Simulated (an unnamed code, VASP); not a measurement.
# One calculation of PdPt2Se6, two programs

The input INCAR:

```
PREC = Accurate
ENCUT = 600
EDIFF = 1E-6
ISMEAR = 0
SIGMA = 0.02
LREAL = False
LASPH = True
NELM = 60
ALGO = Normal
ISIF = 3
LWAVE = False
LCHARG = False
GGA = PE
IBRION = 2
NSW = 100
EDIFFG = -0.01
```

Contents of KPOINTS:

```
regular mesh
0
Gamma
  12 12 2
```

File POSCAR:

```
PdPt2Se6
1.0
    3.7500329730      0.0000000000      0.0000000000
   -1.8750164865      3.2476238197      0.0000000000
    0.0000000000      0.0000000000     18.8658997524
Pd Pt Se
1 2 6
Direct
    0.0000000000      0.0000000000      0.0000000000
    0.0000000000      0.0000000000      0.3290085574
    0.0000000000      0.0000000000      0.6709914426
    0.3333333333      0.6666666667      0.0690717445
    0.3333333333      0.6666666667      0.3983585748
    0.3333333333      0.6666666667      0.7402779842
    0.6666666667      0.3333333333      0.2597220158
    0.6666666667      0.3333333333      0.6016414252
    0.6666666667      0.3333333333      0.9309282555
```

Input for the unnamed code:

```yaml
crystal:
  lattice:
    - [3.750032973, 0.0, 0.0]
    - [-1.8750164865, 3.2476238197, 0.0]
    - [0.0, 0.0, 18.8658997524]
  atoms:
    - { symbol: Pd, position: [0.0, 0.0, 0.0] }
    - { symbol: Pt, position: [0.0, 0.0, 0.3290085574] }
    - { symbol: Pt, position: [0.0, 0.0, 0.6709914426] }
    - { symbol: Se, position: [0.3333333333, 0.6666666667, 0.0690717445] }
    - { symbol: Se, position: [0.3333333333, 0.6666666667, 0.3983585748] }
    - { symbol: Se, position: [0.3333333333, 0.6666666667, 0.7402779842] }
    - { symbol: Se, position: [0.6666666667, 0.3333333333, 0.2597220158] }
    - { symbol: Se, position: [0.6666666667, 0.3333333333, 0.6016414252] }
    - { symbol: Se, position: [0.6666666667, 0.3333333333, 0.9309282555] }
basis:
  ecutwfc: 420
kpoints:
  mp_grid: { grid: [12, 12, 2] }
hamiltonian:
  xc: pbe
scf:
  occupations: { method: gaussian, width: 0.02 }
output:
  forces: true
  stress: true
  eigenvalues: true
relax:
  adjacent_minimum: "off"
  f_tol: 0.01
  max_steps: 80
  cell: { stress_tol: 0.05 }
```

Alike in both runs: task relaxation of cell and atoms; functional PBE; k mesh 12 × 12 × 2; occupations gaussian, width 0.02 eV; no spin polarisation.

|  | VASP | unnamed code |
| --- | --- | --- |
| version | VASP 6.6.1 | unnamed code |
| potentials or method | VASP PAW PBE potentials, release 64 (Pd, Pt, Se), cutoff 600 eV | scalar-relativistic, plane waves, PAW |
| valence electrons in the cell | 66 | 150 |

|  | VASP | unnamed code | unnamed code less VASP |
| --- | --- | --- | --- |
| gap on the k mesh at the Fermi level, each at its own relaxed structure (eV) | 0.41 | 0.42 | +0.010 |
| relaxed volume (Å³/atom) | 25.53 | 25.53 | 0.000 |
| relaxed cell length with the largest relative difference (Å) | 3.750 | 3.750 | 0.0000 |

VASP's potentials hold 66 valence electrons a cell and the unnamed code's 150, so a difference there can come from the potentials and not from the codes.

Neither program's run includes spin-orbit coupling. Noted on VASP's run: the relaxation stopped at its first step, so nothing moved.

Cost of the runs:

- unnamed code: 78 s of wall time on 1 thread of an Arm Neoverse V2, started by `dft run input.yaml --threads 1 --pin off --max-ram 2560MiB --backend cpu --events-out ev --progress --plain --runs-dir out`.

Each time is that of a single run on a shared host, so it is rough. The unnamed code's time covers its whole relaxation, of 2 steps. The unnamed code was a development build.
